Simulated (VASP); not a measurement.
A run of VASP 6.6.1 is set up as follows.

The input INCAR:

```
SYSTEM = ZnCl3
  ALGO = Normal
  EDIFF = 1E-6
  ENCUT = 520
  GGA = PE
  ISIF = 2
  ISMEAR = 0
  LASPH = .TRUE.
  LCHARG = .TRUE.
  LELF = .TRUE.
  LREAL = .FALSE.
  LVHAR = .TRUE.
  LWAVE = .FALSE.
  NBANDS = 43
  NELM = 100
  PREC = Accurate
  SIGMA = 0.1
```

File KPOINTS:

```
k-points
0
G
  12 12 4
  0 0 0
```

File POSCAR:

```
ZnCl3
1.0
    4.5454537133      0.0000000000      0.0000000000
   -2.2727268566      3.9364783875      0.0000000000
    0.0000000000      0.0000000000     12.8692312917
Zn Cl
2 6
Direct
    0.3333333333      0.6666666667      0.2500000000
    0.6666666667      0.3333333333      0.7500000000
    0.0000000000      0.0000000000      0.2500000000
    0.0000000000      0.0000000000      0.7500000000
    0.3333333333      0.6666666667      0.4205038994
    0.6666666667      0.3333333333      0.9205038994
    0.3333333333      0.6666666667      0.0794961006
    0.6666666667      0.3333333333      0.5794961006
```

Potentials or basis: VASP PAW PBE potentials, release 64 (Zn, Cl).

Command:

```bash
$ cat potpaw_PBE.64/Zn/POTCAR potpaw_PBE.64/Cl/POTCAR > POTCAR
$ mpirun -np 1 vasp_std > vasp.out
```

**Question.** Estimate the band gap on the k mesh.

**Answer.** Zero (bands 33 and 34 overlap by 0.38 eV).

**Question.** Predict the pressure.

**Answer.** 0.0 GPa.

**Question.** What does it give for the largest force?

**Answer.** 0.025 eV/Å.

Forces on the atoms (eV/Å):
```
Zn   0.000  0.000  0.000
Zn   0.000  0.000  0.000
Cl   0.000  0.000  0.000
Cl   0.000  0.000  0.000
Cl   0.000  0.000  0.025
Cl   0.000  0.000  0.025
Cl   0.000  0.000 -0.025
Cl   0.000  0.000 -0.025
```

Time and hardware: the PBE single point behind this (8 atoms in its input) took 16 min of wall time on one MPI rank of Intel Xeon 8259CL. The host was shared with other jobs, which can slow a run.
